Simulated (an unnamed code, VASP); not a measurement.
## One calculation of WS2, two programs

```
W S
1.0
     3.18312    0.00000    0.00000
    -1.59156    2.75666    0.00000
     0.00000    0.00000   35.18056
W S
4 8
Direct
  0.66667 0.33333 0.40768
  0.66667 0.33333 0.77660
  0.33333 0.66667 0.22340
  0.33333 0.66667 0.59232
  0.66667 0.33333 0.17885
  0.66667 0.33333 0.54798
  0.33333 0.66667 0.36338
  0.33333 0.66667 0.73226
  0.66667 0.33333 0.26774
  0.66667 0.33333 0.63662
  0.33333 0.66667 0.45202
  0.33333 0.66667 0.82115
```

Alike in both runs: task single point; functional r2SCAN; k mesh 6 × 6 × 1; occupations gaussian, width 0.1 eV; no spin polarisation.

```csv
,VASP,unnamed code
version,VASP 6.6.1,unnamed code
potentials or method,"VASP PAW PBE potentials, release 64 (W_sv, S)","scalar-relativistic, plane waves, PAW"
plane-wave cutoff (eV),520,500
valence electrons in the cell,104,104
```

|  | VASP | unnamed code | unnamed code less VASP |
| --- | --- | --- | --- |
| gap on the k mesh at the Fermi level (eV) | 1.43 | 1.41 | -0.020 |
| least direct gap on the mesh (eV) | 1.88 | 1.87 | -0.004 |
| rms of the force components (eV/Å) | 0.047 | 0.051 | +0.0041 |

VASP's potentials were made for PBE, not for r2SCAN. Atom by atom the forces differ by 0.010 eV/Å (rms over components).

Neither program's run includes spin-orbit coupling.

Cost of the runs:

- unnamed code: 13 s of wall time on 2 threads of an Intel Xeon Platinum 8175M (Skylake/Cascade Lake), started by `dft run input.yaml --threads 2 --pin off --max-ram 5120MiB --backend cpu --events-out ev --progress --plain --runs-dir out`.

Each run was timed once on a shared host, so it is rough. A run may also have computed things that aren't shown. The unnamed code was a development build.
